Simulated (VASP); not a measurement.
Crystal: TiN.

```
Ti N
1.0
     0.00000    2.11900    2.11900
     2.11900    0.00000    2.11900
     2.11900    2.11900    0.00000
Ti N
1 1
Direct
  0.00000 0.00000 0.00000
  0.50000 0.50000 0.50000
```

| Item | Value |
| --- | --- |
| Program | VASP 6.6.1 |
| Task | relaxation of cell and atoms |
| Functional | PBE |
| Dispersion | D3(BJ) |
| Potentials or basis | VASP PAW PBE potentials, release 64 (Ti_sv, N) |
| Cutoff | 600 eV |
| k mesh | 18 × 18 × 18 |
| Occupations | gaussian, width 0.1 eV |
| Spin | no spin polarisation |

At the start: pressure -6.2 GPa; volume 9.51 Å³/atom.

Where does the relaxation end?

Over 3 steps the energy falls by 4.0 meV/atom and the volume is 9.31 Å³/atom (-2.1 %); space group Fm-3m (No. 225, to 0.1 Å) before and after.

The path:
```
step  energy change (eV)  largest force (eV/Å)  pressure (GPa)  volume (Å³)
   1              0.0000                0.0000           -6.15        19.03
   2              0.0094                0.0000           10.00        18.04
   3             -0.0080                0.0000           -0.02        18.62
```

Final structure:
```cif
data_structure
_symmetry_space_group_name_H-M 'P 1'
_symmetry_Int_Tables_number 1
_cell_length_a 2.9751
_cell_length_b 2.9751
_cell_length_c 2.9751
_cell_angle_alpha 60.000
_cell_angle_beta 60.000
_cell_angle_gamma 60.000
_cell_volume 18.62
loop_
_atom_site_label
_atom_site_type_symbol
_atom_site_fract_x
_atom_site_fract_y
_atom_site_fract_z
_atom_site_occupancy
Ti1 Ti 0.00000 0.00000 0.00000 1
N1 N 0.50000 0.50000 0.50000 1
```

Caveat: an odd number of electrons without spin polarisation forces a metal; a magnetic or distorted state may lie lower.

Time and hardware: the PBE+D3(BJ) cell relaxation behind this (2 atoms in its input) took 2.1 min of wall time on one MPI rank of Intel Xeon 8481C. Launch command: `mpirun -np 1 vasp_std > vasp.out`. The host was shared with other jobs, which can slow a run.
